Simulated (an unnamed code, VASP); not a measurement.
Two plane-wave programs on MgSe

```
Mg Se
1.0
     4.10568    0.00000    0.00000
     0.00000    5.80631    0.00000
     0.00000    0.00000    4.27334
Mg Se
2 2
Direct
  0.00000 0.00000 0.00000
  0.50000 0.50000 0.49999
  0.50000 0.25000 0.00000
  0.00000 0.75000 0.49999
```

Alike in both runs: task single point; functional PBEsol; k mesh 4 × 4 × 4; occupations gaussian, width 0.1 eV; no spin polarisation.

```csv
,VASP,unnamed code
version,VASP 6.6.1,unnamed code
potentials or method,"VASP PAW PBE potentials, release 64 (Mg, Se), cutoff 600 eV","scalar-relativistic, plane waves, PAW"
valence electrons in the cell,16,52
```

|  | VASP | unnamed code | unnamed code less VASP |
| --- | --- | --- | --- |
| gap on the k mesh at the Fermi level (eV) | 2.57 | 2.57 | -0.003 |
| least direct gap on the mesh (eV) | 2.57 | 2.57 | -0.003 |
| pressure (GPa) | 1.5 | 1.5 | -0.02 |
| rms of the force components (eV/Å) | 0.153 | 0.151 | -0.0013 |

VASP's potentials were made for PBE, not for PBEsol, and the unnamed code warns of the same on its side. VASP's potentials hold 16 valence electrons a cell and the unnamed code's 52, so a difference there can come from the potentials and not from the codes. The unnamed code's warnings: structure snapped to symmetry.

How long it took:

|  | VASP | unnamed code |
| --- | --- | --- |
| wall time | not given | 0.99 s |
| run on | 1 core | 4 threads |
| processor | AMD EPYC 7R13 | Intel Xeon 6975P-C (Granite Rapids) |
| launch command | `mpirun -np 1 vasp_std > vasp.out` | `dft run input.yaml --threads 4 --pin off --max-ram 10240MiB --backend cpu --events-out ev --progress --plain --runs-dir out` |

Each time is that of a single run on a shared host, so it is rough. A time includes anything else that the run computed. The unnamed code was a development build. These times show the scale of the cost.
